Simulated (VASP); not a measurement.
C41O, 42 atoms in the cell. The cell holds a slab with vacuum, 42 atoms: a = 5.030 Å, b = 7.114 Å, c = 23.825 Å, α = 90.00°, β = 90.00°, γ = 90.00°. 

```yaml
Program: VASP 6.6.1
Task: single point
Functional: PBE
Dispersion: D3(BJ)
Potentials_or_basis: VASP PAW PBE potentials, release 64 (C, O)
Cutoff: 520 eV
k_mesh: 5 × 4 × 1
Occupations: gaussian, width 0.05 eV
Spin: no spin polarisation
Dipole_correction: yes
Further_INCAR_settings: LREAL = Auto; ALGO = Fast; EDIFF = 1e-06; NBANDS = 112
```

Potentials or basis: VASP PAW PBE potentials, release 64 (C, O).

Run with:

```console
$ cat potpaw_PBE.64/C/POTCAR potpaw_PBE.64/O/POTCAR > POTCAR
$ mpirun -np 1 vasp_std > vasp.out
```

Hardware: 1 thread of Oxide Virtual Turin-like Processor, on a shared host.

Estimate the wall time of this run.

Run time: 49 min on 1 thread of Oxide Virtual Turin-like Processor, with other jobs on the host, peak memory 1.1 GiB. Counts: scf iterations 28, k points 11.
